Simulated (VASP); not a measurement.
# Hf (P6_3/mmc) in VASP: notebook

Runs on Hf. Level: PBEsol. Tasks: single point, relaxation of cell and atoms.

All numbers are computed with VASP 6.6.1; they aren't measurements. Logs are shortened: lines on timing, memory, paths and dates and some standing lists are left out, and cuts for length are marked.

### 1 The cell of the first run

It takes space group P6_3/mmc (No. 194, hexagonal). Conventional cell: a = 3.161 Å, b = 3.161 Å, c = 4.996 Å, α = 90.00°, β = 90.00°, γ = 120.00°. Within 4.1 Å of Hf (site symmetry -6m2) lie 12 Hf at 3.09 to 3.16 Å.

### 2 Single point, PBEsol

File INCAR:

```
SYSTEM = Hf
PREC     = Accurate       ! precision mode
ENCUT    = 520            ! plane-wave cutoff, eV
EDIFF    = 1E-6           ! SCF threshold, eV
ISMEAR   = 0              ! smearing method
SIGMA    = 0.05           ! smearing width, eV
LREAL    = .FALSE.        ! projectors in reciprocal space
LASPH    = .TRUE.         ! aspherical terms in the spheres
NELM     = 100            ! most SCF steps
ALGO     = Normal         ! electronic algorithm
ISIF     = 2              ! what is computed and relaxed
LWAVE    = .FALSE.        ! write WAVECAR
LCHARG   = .TRUE.         ! write CHGCAR
GGA      = PS             ! functional
LELF     = .TRUE.         ! ELF
LVHAR    = .TRUE.       
NBANDS   = 17             ! bands
```

File KPOINTS:

```
regular mesh
0
G
  16 16 8
  0 0 0
```

File POSCAR:

```
Hf
1.0
    3.1608287042      0.0000000000      0.0000000000
   -1.5804143521      2.7373579548      0.0000000000
    0.0000000000      0.0000000000      4.9956262742
Hf
2
Direct
    0.3333333333      0.6666666667      0.7500000000
    0.6666666667      0.3333333333      0.2500000000
```

Potentials or basis: VASP PAW PBE potentials, release 64 (Hf_pv).

Run with:

```console
$ cat potpaw_PBE.64/Hf_pv/POTCAR > POTCAR
$ mpirun -np 1 vasp_std > vasp.out
```

OUTCAR:

```text
SYSTEM = Hf
   PREC = Accurate
   ENCUT = 520
   EDIFF = 1E-6
   ISMEAR = 0
   LREAL = .FALSE.
   LASPH = .TRUE.
   NELM = 100
   ISIF = 2
   GGA = PS

 ion  position               nearest neighbor table
   1  0.333  0.667  0.750-   2 3.09   2 3.09   2 3.09   2 3.09   2 3.09   2 3.09
   2  0.667  0.333  0.250-   1 3.09   1 3.09   1 3.09   1 3.09   1 3.09   1 3.09

  LATTYP: Found a hexagonal cell.
 ALAT       =     3.1608287042
 C/A-ratio  =     1.5804799126

  Lattice vectors:

 A1 = (   3.1608287042,   0.0000000000,   0.0000000000)
 A2 = (  -1.5804143521,   2.7373579548,   0.0000000000)
 A3 = (   0.0000000000,   0.0000000000,   4.9956262742)

Analysis of symmetry for initial positions (statically):
=====================================================================
 Subroutine PRICEL returns:
 Original cell was already a primitive cell.

 Routine SETGRP: Setting up the symmetry group for a
 hexagonal supercell.

 Subroutine GETGRP returns: Found 24 space group operations
 (whereof 12 operations were pure point group operations)
 out of a pool of 24 trial point group operations.

The static configuration has the point symmetry D_3d.
 The point group associated with its full space group is D_6h.

Analysis of symmetry for dynamics (positions and initial velocities):
=====================================================================
 Subroutine PRICEL returns:
 Original cell was already a primitive cell.

 Routine SETGRP: Setting up the symmetry group for a
 hexagonal supercell.

 Subroutine GETGRP returns: Found 24 space group operations
 (whereof 12 operations were pure point group operations)
 out of a pool of 24 trial point group operations.

The dynamic configuration has the point symmetry D_3d.
 The point group associated with its full space group is D_6h.

 Subroutine INISYM returns: Found 24 space group operations
 (whereof 12 operations are pure point group operations),
 and found     1 'primitive' translations

----------------------------------------------------------------------------------------

                                     Primitive cell

  volume of cell :      43.2238

  direct lattice vectors                    reciprocal lattice vectors
     3.160828704  0.000000000  0.000000000     0.316372728  0.182657880  0.000000000
    -1.580414352  2.737357955  0.000000000     0.000000000  0.365315759  0.000000000
     0.000000000  0.000000000  4.995626274     0.000000000  0.000000000  0.200175102

  length of vectors
     3.160828704  3.160828704  4.995626274     0.365315759  0.365315759  0.200175102

[... 75 lines left out ...]
   LNONCOLLINEAR =      F non collinear calculations
   LSORBIT =      F    spin-orbit coupling
   LASPH  =      T    aspherical Exc in radial PAW
   ENCUT  =  520.0 eV  38.22 Ry    6.18 a.u.   5.88  5.88  9.29*2*pi/ulx,y,z
   NELM   =    100;   NELMIN=  2; NELMDL= -5     # of ELM steps
   EDIFF  = 0.1E-05   stopping-criterion for ELM
   LREAL  =      F    real-space projection
   EDIFFG = 0.1E-04   stopping-criterion for IOM
   NSW    =      0    number of steps for IOM
   IBRION =     -1    ionic relax: 0-MD 1-quasi-New 2-CG
   NFREE  =      0    steps in history (QN), initial steepest desc. (CG)
   ISIF   =      2    stress and relaxation
   ISYM   =      2    0-nonsym 1-usesym 2-fastsym
   POTIM  = 0.5000    time-step for ionic-motion
   TEBEG  =    0.0;   TEEND  =   0.0 temperature during run
   PSTRESS=    0.0 pullay stress
   NELECT =      20.0000    total number of electrons
   NUPDOWN=      -1.0000    fix difference up-down
   EMIN   =  10.00;   EMAX   =-10.00  energy-range for DOS
   EFERMI =   0.00;   METHOD = LEGACY
   ISMEAR =     0;   SIGMA  =   0.05  broadening in eV -4-tet -1-fermi 0-gaus
   EFERMI_NEDOS =   21; number of points for ismear=-14 and -15
   IALGO  =     38    algorithm
   IMIX   =      4    mixing-type and parameters
     AMIX     =   0.40;   BMIX     =  1.00
     AMIX_MAG =   1.60;   BMIX_MAG =  1.00
  volume/ion in A,a.u.               =      21.61       145.84
  Fermi-wavevector in a.u.,A,eV,Ry     =   1.266224  2.392817 21.814549  1.603324
  Thomas-Fermi vector in A             =   2.399436
   LORBIT       =      0    0 simple, 1 ext, 2 COOP (PROOUT), +10 PAW based schemes
   GGA     = PS    functional components
   LHFCALC =     F    Hartree Fock is set to
   AEXX    =    0.0000 exact exchange contribution
   IVDW    =     0    specifies the selected vdW correction
   LEPSILON=     F    determine dielectric tensor
   LRPA    =     F    only Hartree local field effects (RPA)
 non-spin polarized calculation
 Gauss-broadening in eV      SIGMA  =   0.05
  energy-cutoff  :      520.00
  volume of cell :       43.22
 maximum number of plane-waves:      1194
 NGX is ok and might be reduce to    24

 number of electron      19.9999996 magnetization

 Free energy of the ion-electron system (eV)
  ---------------------------------------------------
  ext. energy  EPLUGINS =         0.00000000
  ---------------------------------------------------
  free energy    TOTEN  =       -21.00694286 eV

  energy without entropy =      -21.00501466  energy(sigma->0) =      -21.00597876

 E-fermi :   5.0090     XC(G=0): -11.5505

 val. band max:        4.9966968900   @ k =   0.3750   0.2500   0.3750
 cond. band min:       5.0274010503   @ k =   0.3125   0.3125   0.2500
 fundamental gap:      0.0307041603
 Fermi energy:         5.0089979469

 k-point     1 :       0.0000    0.0000    0.0000
  band No.  band energies     occupation
      1     -26.0146      2.00000
      2     -25.1740      2.00000
      3     -25.1740      2.00000
      4     -25.0326      2.00000
      5     -25.0296      2.00000
      6     -25.0296      2.00000
[... 457 lines left out ...]
      4     -25.3647      2.00000
      5     -25.2253      2.00000
      6     -25.2113      2.00000
[... 9 lines left out ...]
     16      11.1467      0.00000
     17      11.2131      0.00000

 [... further k-points ...]
[... 5 lines left out ...]
  --------------------------------------------------------------------------------------
  -------------------------------------------------------------------------------------
  Total       -0.0824134     -0.0824134     -0.1168199      0.0000000      0.0000000      0.0000000
  in kB       -3.0548212     -3.0548212     -4.3301703      0.0000000      0.0000000      0.0000000
  external PRESSURE =      -3.4799376 kB  Pullay stress =       0.0000000 kB

 VOLUME and BASIS-vectors are now :
 -----------------------------------------------------------------------------
  energy-cutoff  :      520.00
  volume of cell :       43.22
      direct lattice vectors                 reciprocal lattice vectors
     3.160828704  0.000000000  0.000000000     0.316372728  0.182657880  0.000000000
    -1.580414352  2.737357955  0.000000000     0.000000000  0.365315759  0.000000000
     0.000000000  0.000000000  4.995626274     0.000000000  0.000000000  0.200175102

 POSITION                                       TOTAL-FORCE (eV/Angst)
 -----------------------------------------------------------------------------------
     -0.00000      1.82491      3.74672        -0.000000      0.000000      0.000000
      1.58041      0.91245      1.24891         0.000000     -0.000000      0.000000
 -----------------------------------------------------------------------------------
    total drift:                                0.000000     -0.000000      0.000000

  FREE ENERGIE OF THE ION-ELECTRON SYSTEM (eV)
  ---------------------------------------------------
  free  energy   TOTEN  =       -21.0069428568 eV

  energy  without entropy=      -21.0050146649  energy(sigma->0) =      -21.00597876
```

OSZICAR:

```text
N       E                     dE             d eps       ncg     rms          rms(c)
DAV:   1     0.506826640808E+02    0.50683E+02   -0.11408E+04  5132   0.112E+03
DAV:   2    -0.198153701944E+02   -0.70498E+02   -0.68744E+02  6610   0.253E+02
DAV:   3    -0.217481065415E+02   -0.19327E+01   -0.19168E+01  6421   0.277E+01
DAV:   4    -0.217639892292E+02   -0.15883E-01   -0.15873E-01  6434   0.298E+00
DAV:   5    -0.217641316163E+02   -0.14239E-03   -0.14236E-03  6614   0.254E-01    0.671E+01
DAV:   6    -0.212120565838E+02    0.55208E+00   -0.49121E-01  6013   0.443E+00    0.398E+01
DAV:   7    -0.210172968501E+02    0.19476E+00   -0.81542E-01  6242   0.548E+00    0.186E+00
DAV:   8    -0.210068473272E+02    0.10450E-01   -0.51492E-02  5968   0.149E+00    0.422E-01
DAV:   9    -0.210069515570E+02   -0.10423E-03   -0.11662E-03  6894   0.239E-01    0.193E-01
DAV:  10    -0.210069424096E+02    0.91475E-05   -0.51780E-05  6027   0.491E-02    0.218E-01
DAV:  11    -0.210069428568E+02   -0.44725E-06   -0.54585E-06  6333   0.158E-02
   1 F= -.21006943E+02 E0= -.21005979E+02  d E =-.192819E-02
```

stdout:

```text
POSCAR found type information on POSCAR Hf
 POSCAR found :  1 types and       2 ions
 scaLAPACK will be used
 -----------------------------------------------------------------------------
|                                                                             |
|                                                                             |
|     You enforced a specific xc type in the INCAR file but a different       |
|     I HOPE YOU KNOW WHAT YOU ARE DOING!                                     |
|                                                                             |
 -----------------------------------------------------------------------------

 LDA part: xc-table for (Slater+PW92), standard interpolation
 POSCAR, INCAR and KPOINTS ok, starting setup
 FFT: planning ... GRIDC
 FFT: planning ... GRID_SOFT
 FFT: planning ... GRID
 WAVECAR not read
 entering main loop
```

It took 44 s on 1 thread of AMD EPYC 9R45 (Zen 5), shared host; peak memory 0.2 GiB.

Results:

- Free energy: -21.0069 eV
- Pressure: -0.3 GPa
- Band gap on the k mesh: zero (bands 10 and 11 overlap by 1.49 eV)

Stress tensor (GPa, compression positive):
```
-0.31  0.00  0.00
 0.00 -0.31  0.00
 0.00  0.00 -0.43
```

Caveat: the PAW data sets were made with another functional, which shifts forces and pressure a little; spin-orbit coupling is left out, which moves the levels of the heavy elements.

### 3 Relaxation of cell and atoms, PBEsol

This run uses another cell than the first one, of 22.45 Å³/atom.

File INCAR:

```
ALGO = Normal
EDIFF = 1E-7
EDIFFG = -0.01
ENCUT = 600
GGA = PS
IBRION = 2
ISIF = 3
ISMEAR = 0
LASPH = True
LCHARG = False
LREAL = False
LWAVE = False
NELM = 100
NSW = 80
PREC = Accurate
SIGMA = 0.05
```

File KPOINTS:

```
k-points
0
Gamma
  16 16 8
```

File POSCAR:

```
Hf
1.0
    3.2000000000      0.0000000000      0.0000000000
   -1.6000000000      2.7712812921      0.0000000000
    0.0000000000      0.0000000000      5.0624000000
Hf
2
Direct
    0.3333333333      0.6666666667      0.7500000000
    0.6666666667      0.3333333333      0.2500000000
```

Potentials or basis: VASP PAW PBE potentials, release 64 (Hf_pv).

Run with:

```console
$ cat potpaw_PBE.64/Hf_pv/POTCAR > POTCAR
$ mpirun -np 1 vasp_std > vasp.out
```

Run time: 3 min. Hardware: 1 thread of AMD EPYC 9R45 (Zen 5), shared host; peak memory 0.23 GiB.

Results (log left out):

| Quantity | Value |
| --- | --- |
| Free energy | -21.0077 eV |
| Relaxed volume | 21.55 Å³/atom |
| Relaxed cell | a = 3.159 Å, b = 3.159 Å, c = 4.989 Å, α = 90.00°, β = 90.00°, γ = 120.00° |
| Space group after relaxing (to 0.1 Å) | P6_3/mmc (No. 194) |
| Energy gained by relaxing | 12.8 meV/atom |
| Ionic steps | 5 |
| Pressure after relaxing | 0.0 GPa |
| Band gap on the k mesh | zero (bands 10 and 11 overlap by 1.49 eV) |

Step by step:
```csv
step,energy change (eV),largest force (eV/Å),pressure (GPa),volume (Å³)
1,0.0000,0.0000,-4.40,44.89
2,0.0125,0.0000,6.07,41.01
3,-0.0256,0.0000,-0.05,43.10
4,-0.0256,0.0000,0.05,43.07
5,-0.0256,0.0000,-0.05,43.10
```

Final structure:
```xyz
2
Lattice="3.1586 0.0000 0.0000 -1.5793 2.7354 0.0000 0.0000 0.0000 4.9890" Properties=species:S:1:pos:R:3 pbc="T T T"
Hf    0.0000    1.8236    3.7418
Hf    1.5793    0.9118    1.2473
```

Levels at points of the mesh, in eV from the Fermi level:
| k point | band 8 | band 9 | band 10 | band 11 | band 12 | band 13 |
| --- | --- | --- | --- | --- | --- | --- |
| (0.00, 0.00, 0.00) | -3.84 | 0.81 | 1.16 | 1.16 | 1.47 | 2.03 |
| (0.50, 0.00, 0.00) | -2.90 | -2.36 | -0.74 | 0.74 | 0.91 | 1.74 |
| (0.00, 0.00, 0.50) | -5.47 | 0.13 | 0.13 | 1.04 | 1.04 | 1.04 |
| (0.50, 0.00, 0.50) | -3.55 | -1.06 | -1.06 | 1.31 | 1.31 | 2.70 |

Caveat: the PAW data sets were made with another functional, which shifts forces and pressure a little; spin-orbit coupling is left out, which moves the levels of the heavy elements.

The gap in the log of VASP goes by the Fermi energy; the results here count the filled bands.